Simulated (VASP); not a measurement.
# AsS5 (F-43m) in VASP: single point with PBE

Aim: the single point of AsS5 with PBE.

All numbers are computed with VASP 6.6.1; they aren't measurements. Logs are shortened: lines on timing, memory, paths and dates and some standing lists are left out, and cuts for length are marked.

## 1. The cell of the first run

The structure is cubic, space group F-43m (No. 216). Conventional cell: a = 7.561 Å, b = 7.561 Å, c = 7.561 Å, α = 90.00°, β = 90.00°, γ = 90.00°. Within 4.2 Å of As (site symmetry -43m) lie 16 S at 3.18 to 3.27 Å. Within 3.2 Å of S (site symmetry 3m) lie 9 S at 2.34 to 3.11 Å and 3 As at 3.18 Å. S (site symmetry -43m) has 12 S at 3.11 Å and 4 As at 3.27 Å within 4.1 Å.

The cell was generated, and may not be a known phase.

## 2. Single point, PBE

Input file INCAR:

```
SYSTEM = AsS5
ALGO     = Normal         ! electronic algorithm
EDIFF    = 1E-6           ! SCF threshold, eV
ENCUT    = 510            ! plane-wave cutoff, eV
GGA      = PE             ! functional
GGA_COMPAT= .False.      
ISIF     = 2              ! what is computed and relaxed
ISMEAR   = 0              ! smearing method
LASPH    = .True.         ! aspherical terms in the spheres
LCHARG   = .True.         ! write CHGCAR
LELF     = .True.         ! ELF
LREAL    = .False.        ! projectors in reciprocal space
LVHAR    = .True.       
LWAVE    = .False.        ! write WAVECAR
NBANDS   = 32             ! bands
NELM     = 120            ! most SCF steps
PREC     = Accurate       ! precision mode
SIGMA    = 0.1            ! smearing width, eV
```

Input file KPOINTS:

```
k-points
0
Gamma
  4 4 4
  0 0 0
```

Input file POSCAR:

```
AsS5
1.0
    0.0000000000      3.7805923992      3.7805923992
    3.7805923992      0.0000000000      3.7805923992
    3.7805923992      3.7805923992      0.0000000000
As S
1 5
Direct
    0.0000000000      0.0000000000      0.0000000000
    0.3905206011      0.8284381967      0.3905206011
    0.3905206011      0.3905206011      0.3905206011
    0.7500000000      0.7500000000      0.7500000000
    0.8284381967      0.3905206011      0.3905206011
    0.3905206011      0.3905206011      0.8284381967
```

Potentials or basis: VASP PAW PBE potentials, release 64 (As_d, S).

Command:

```bash
cat potpaw_PBE.64/As_d/POTCAR potpaw_PBE.64/S/POTCAR > POTCAR
mpirun -np 1 vasp_std > vasp.out
```

OUTCAR:

```text
SYSTEM = AsS5
   EDIFF = 1E-6
   ENCUT = 510
   GGA = PE
   ISIF = 2
   ISMEAR = 0
   LASPH = .True.
   LREAL = .False.
   NELM = 120
   PREC = Accurate

 ion  position               nearest neighbor table
   1  0.000  0.000  0.000-
   2  0.391  0.828  0.391-   3 2.34   5 2.34   6 2.34
   3  0.391  0.391  0.391-   2 2.34   5 2.34   6 2.34
   4  0.750  0.750  0.750-
   5  0.828  0.391  0.391-   2 2.34   3 2.34   6 2.34
   6  0.391  0.391  0.828-   2 2.34   3 2.34   5 2.34

  LATTYP: Found a face centered cubic cell.
 ALAT       =     7.5611847984

  Lattice vectors:

 A1 = (   0.0000000000,   3.7805923992,   3.7805923992)
 A2 = (   3.7805923992,   0.0000000000,   3.7805923992)
 A3 = (   3.7805923992,   3.7805923992,   0.0000000000)

Analysis of symmetry for initial positions (statically):
=====================================================================
 Subroutine PRICEL returns:
 Original cell was already a primitive cell.

 Routine SETGRP: Setting up the symmetry group for a
 face centered cubic supercell.

 Subroutine GETGRP returns: Found 24 space group operations
 (whereof 24 operations were pure point group operations)
 out of a pool of 48 trial point group operations.

The static configuration has the point symmetry T_d .

Analysis of symmetry for dynamics (positions and initial velocities):
=====================================================================
 Subroutine PRICEL returns:
 Original cell was already a primitive cell.

 Routine SETGRP: Setting up the symmetry group for a
 face centered cubic supercell.

 Subroutine GETGRP returns: Found 24 space group operations
 (whereof 24 operations were pure point group operations)
 out of a pool of 48 trial point group operations.

The dynamic configuration has the point symmetry T_d .

 Subroutine INISYM returns: Found 24 space group operations
 (whereof 24 operations are pure point group operations),
 and found     1 'primitive' translations

----------------------------------------------------------------------------------------

                                     Primitive cell

  volume of cell :     108.0711

  direct lattice vectors                    reciprocal lattice vectors
     0.000000000  3.780592399  3.780592399    -0.132254405  0.132254405  0.132254405
     3.780592399  0.000000000  3.780592399     0.132254405 -0.132254405  0.132254405
     3.780592399  3.780592399  0.000000000     0.132254405  0.132254405 -0.132254405

  length of vectors
     5.346565045  5.346565045  5.346565045     0.229071350  0.229071350  0.229071350

  position of ions in fractional coordinates (direct lattice)
     0.000000000  0.000000000  0.000000000
     0.390520601  0.828438197  0.390520601
     0.390520601  0.390520601  0.390520601
     0.750000000  0.750000000  0.750000000
     0.828438197  0.390520601  0.390520601
     0.390520601  0.390520601  0.828438197

  ion indices of the primitive-cell ions
   primitive index   ion index
                 1           1
                 2           2
                 3           3
                 4           4
                 5           5
                 6           6

----------------------------------------------------------------------------------------

 KPOINTS: k-points

Automatic generation of k-mesh.
 Grid dimensions read from file:
 generate k-points for:    4    4    4

 Generating k-lattice:

  Cartesian coordinates                     Fractional coordinates (reciprocal lattice)
    -0.033063601  0.033063601  0.033063601     0.250000000  0.000000000  0.000000000
     0.033063601 -0.033063601  0.033063601     0.000000000  0.250000000  0.000000000
     0.033063601  0.033063601 -0.033063601     0.000000000  0.000000000  0.250000000

  Length of vectors
     0.057267837  0.057267837  0.057267837

  Shift w.r.t. Gamma in fractional coordinates (k-lattice)
     0.000000000  0.000000000  0.000000000

 Subroutine IBZKPT returns following result:
 ===========================================

 Found      8 irreducible k-points:

 Following reciprocal coordinates:
            Coordinates               Weight
  0.000000  0.000000  0.000000      1.000000
  0.250000  0.000000  0.000000      8.000000
  0.500000  0.000000  0.000000      4.000000
  0.250000  0.250000  0.000000      6.000000
  0.500000  0.250000  0.000000     24.000000
 -0.250000  0.250000  0.000000     12.000000
  0.500000  0.500000  0.000000      3.000000
 -0.250000  0.500000  0.250000      6.000000
   k-points           NKPTS =      8   k-points in BZ     NKDIM =      8   number of bands    NBANDS=     32
   number of dos      NEDOS =    301   number of ions     NIONS =      6
   total plane-waves  NPLWV =  64000
   dimension x,y,z NGX =    40 NGY =   40 NGZ =   40
   dimension x,y,z NGXF=    80 NGYF=   80 NGZF=   80
   ions per type =               1   5
   NGX,Y,Z   is equivalent  to a cutoff of  12.44, 12.44, 12.44 a.u.
   NGXF,Y,Z  is equivalent  to a cutoff of  24.88, 24.88, 24.88 a.u.
 SYSTEM =  AsS5
   PREC   = accura    normal or accurate (medium, high low for compatibility)
   ISTART =      0    job   : 0-new  1-cont  2-samecut
   ICHARG =      2    charge: 1-file 2-atom 10-const
   ISPIN  =      1    spin polarized calculation?
   LNONCOLLINEAR =      F non collinear calculations
   LSORBIT =      F    spin-orbit coupling
   LASPH  =      T    aspherical Exc in radial PAW
   ENCUT  =  510.0 eV  37.48 Ry    6.12 a.u.   9.85  9.85  9.85*2*pi/ulx,y,z
   NELM   =    120;   NELMIN=  2; NELMDL= -5     # of ELM steps
   EDIFF  = 0.1E-05   stopping-criterion for ELM
   LREAL  =      F    real-space projection
   EDIFFG = 0.1E-04   stopping-criterion for IOM
   NSW    =      0    number of steps for IOM
   IBRION =     -1    ionic relax: 0-MD 1-quasi-New 2-CG
   NFREE  =      0    steps in history (QN), initial steepest desc. (CG)
   ISIF   =      2    stress and relaxation
   ISYM   =      2    0-nonsym 1-usesym 2-fastsym
   POTIM  = 0.5000    time-step for ionic-motion
   TEBEG  =    0.0;   TEEND  =   0.0 temperature during run
   PSTRESS=    0.0 pullay stress
   NELECT =      45.0000    total number of electrons
   NUPDOWN=      -1.0000    fix difference up-down
   EMIN   =  10.00;   EMAX   =-10.00  energy-range for DOS
   EFERMI =   0.00;   METHOD = LEGACY
   ISMEAR =     0;   SIGMA  =   0.10  broadening in eV -4-tet -1-fermi 0-gaus
   EFERMI_NEDOS =   21; number of points for ismear=-14 and -15
   IALGO  =     38    algorithm
   IMIX   =      4    mixing-type and parameters
     AMIX     =   0.40;   BMIX     =  1.00
     AMIX_MAG =   1.60;   BMIX_MAG =  1.00
  volume/ion in A,a.u.               =      18.01       121.55
  Fermi-wavevector in a.u.,A,eV,Ry     =   1.222482  2.310156 20.333394  1.494462
  Thomas-Fermi vector in A             =   2.357627
   LORBIT       =      0    0 simple, 1 ext, 2 COOP (PROOUT), +10 PAW based schemes
   GGA     = PE    functional components
   LHFCALC =     F    Hartree Fock is set to
   AEXX    =    0.0000 exact exchange contribution
   IVDW    =     0    specifies the selected vdW correction
   LEPSILON=     F    determine dielectric tensor
   LRPA    =     F    only Hartree local field effects (RPA)
 non-spin polarized calculation
 Gauss-broadening in eV      SIGMA  =   0.10
  energy-cutoff  :      510.00
  volume of cell :      108.07
 maximum number of plane-waves:      2840
   NGX = 19   NGY = 19   NGZ = 19

 number of electron      45.0000015 magnetization

 Free energy of the ion-electron system (eV)
  ---------------------------------------------------
  ext. energy  EPLUGINS =         0.00000000
  ---------------------------------------------------
  free energy    TOTEN  =       -18.05897430 eV

  energy without entropy =      -18.02659051  energy(sigma->0) =      -18.04278241

 E-fermi :   6.0443     XC(G=0): -10.6847

 val. band max:        6.0246314278   @ k =  -0.2500   0.5000   0.2500
 cond. band min:       6.0513631765   @ k =   0.5000   0.2500   0.0000
 fundamental gap:      0.0267317486
 Fermi energy:         6.0442839961

 k-point     1 :       0.0000    0.0000    0.0000
  band No.  band energies     occupation
      1     -30.5597      2.00000
      2     -30.5597      2.00000
      3     -30.5569      2.00000
      4     -30.5569      2.00000
      5     -30.5569      2.00000
      6     -11.6939      2.00000
[... 24 lines left out ...]
     31      13.8461      0.00000
     32      13.8474      0.00000

 k-point     2 :       0.2500    0.0000    0.0000
  band No.  band energies     occupation
      1     -30.5597      2.00000
      2     -30.5597      2.00000
      3     -30.5569      2.00000
      4     -30.5569      2.00000
      5     -30.5569      2.00000
      6     -11.5117      2.00000
[... 24 lines left out ...]
     31      14.1191      0.00000
     32      14.1256      0.00000

 k-point     3 :       0.5000    0.0000    0.0000
  band No.  band energies     occupation
      1     -30.5597      2.00000
      2     -30.5597      2.00000
      3     -30.5569      2.00000
      4     -30.5569      2.00000
      5     -30.5569      2.00000
      6     -11.2904      2.00000
[... 24 lines left out ...]
     31      13.3464      0.00000
     32      13.3553      0.00000

 k-point     4 :       0.2500    0.2500    0.0000
  band No.  band energies     occupation
      1     -30.5597      2.00000
      2     -30.5597      2.00000
      3     -30.5569      2.00000
      4     -30.5569      2.00000
      5     -30.5569      2.00000
      6     -11.4512      2.00000
[... 24 lines left out ...]
     31      13.2248      0.00000
     32      14.1751      0.00000

 k-point     5 :       0.5000    0.2500    0.0000
  band No.  band energies     occupation
      1     -30.5597      2.00000
      2     -30.5597      2.00000
      3     -30.5569      2.00000
      4     -30.5569      2.00000
      5     -30.5569      2.00000
      6     -11.2282      2.00000
[... 24 lines left out ...]
     31      13.2981      0.00000
     32      14.0747      0.00000

 k-point     6 :      -0.2500    0.2500    0.0000
  band No.  band energies     occupation
      1     -30.5597      2.00000
      2     -30.5597      2.00000
      3     -30.5569      2.00000
      4     -30.5569      2.00000
      5     -30.5569      2.00000
      6     -11.3025      2.00000
[... 24 lines left out ...]
     31      13.3943      0.00000
     32      13.5245      0.00000

 k-point     7 :       0.5000    0.5000    0.0000
  band No.  band energies     occupation
      1     -30.5598      2.00000
      2     -30.5597      2.00000
      3     -30.5569      2.00000
      4     -30.5569      2.00000
      5     -30.5569      2.00000
      6     -11.1570      2.00000
[... 24 lines left out ...]
     31      14.3361      0.00000
     32      14.3406      0.00000

 k-point     8 :      -0.2500    0.5000    0.2500
  band No.  band energies     occupation
      1     -30.5597      2.00000
      2     -30.5597      2.00000
      3     -30.5569      2.00000
      4     -30.5569      2.00000
      5     -30.5569      2.00000
      6     -11.1508      2.00000
[... 24 lines left out ...]
     31      13.3909      0.00000
     32      14.0236      0.00000

------------------------ aborting loop because EDIFF is reached ----------------------------------------

  FORCE on cell =-STRESS in cart. coord.  units (eV):
  Direction    XX          YY          ZZ          XY          YZ          ZX
  --------------------------------------------------------------------------------------
  -------------------------------------------------------------------------------------
  Total       -0.0419606     -0.0419606     -0.0419606     -0.0000000     -0.0000000      0.0000000
  in kB       -0.6220755     -0.6220755     -0.6220755     -0.0000000     -0.0000000      0.0000000
  external PRESSURE =      -0.6220755 kB  Pullay stress =       0.0000000 kB

 VOLUME and BASIS-vectors are now :
 -----------------------------------------------------------------------------
  energy-cutoff  :      510.00
  volume of cell :      108.07
      direct lattice vectors                 reciprocal lattice vectors
     0.000000000  3.780592399  3.780592399    -0.132254405  0.132254405  0.132254405
     3.780592399  0.000000000  3.780592399     0.132254405 -0.132254405  0.132254405
     3.780592399  3.780592399  0.000000000     0.132254405  0.132254405 -0.132254405

 POSITION                                       TOTAL-FORCE (eV/Angst)
 -----------------------------------------------------------------------------------
      0.00000      0.00000      0.00000         0.000000      0.000000      0.000000
      4.60839      2.95280      4.60839        -0.027749      0.027749     -0.027749
      2.95280      2.95280      2.95280         0.027749      0.027749      0.027749
      5.67089      5.67089      5.67089         0.000000      0.000000      0.000000
      2.95280      4.60839      4.60839         0.027749     -0.027749     -0.027749
      4.60839      4.60839      2.95280        -0.027749     -0.027749      0.027749
 -----------------------------------------------------------------------------------
    total drift:                                0.000000      0.000000      0.000000

  FREE ENERGIE OF THE ION-ELECTRON SYSTEM (eV)
  ---------------------------------------------------
  free  energy   TOTEN  =       -18.0589742997 eV

  energy  without entropy=      -18.0265905139  energy(sigma->0) =      -18.04278241
```

Run time: 30 s. Hardware: 1 thread of Intel Xeon Platinum 8375C at 2.90GHz (Ice Lake), shared host; peak memory 0.23 GiB.

Results:

```yaml
Free_energy: -18.0590 eV
Pressure: -0.1 GPa
Largest_force: 0.048 eV/Å
Band_gap_on_the_k_mesh: zero (an odd number of electrons rules out a gap without spin polarisation)
```

Forces in eV/Å, atoms in the order of the input:
```
As   0.000  0.000  0.000
S   -0.028  0.028 -0.028
S    0.028  0.028  0.028
S    0.000  0.000  0.000
S    0.028 -0.028 -0.028
S   -0.028 -0.028  0.028
```

Levels at points of the mesh, in eV from the Fermi level:
```csv
k point,band 19,band 20,band 21,band 22,band 23,band 24,band 25,band 26
"(0.00, 0.00, 0.00)",-2.60,-2.60,0.47,0.47,0.47,1.26,1.26,1.26
"(0.50, 0.00, 0.00)",-2.31,-1.62,-0.85,-0.20,-0.20,0.79,1.31,1.42
"(0.50, 0.50, 0.00)",-2.84,-1.66,-1.20,-0.98,-0.11,-0.11,0.75,0.86
```

Caveat: an odd number of electrons without spin polarisation forces a metal; a magnetic or distorted state may lie lower.

The gap in the log of VASP goes by the Fermi energy; the results here count the filled bands.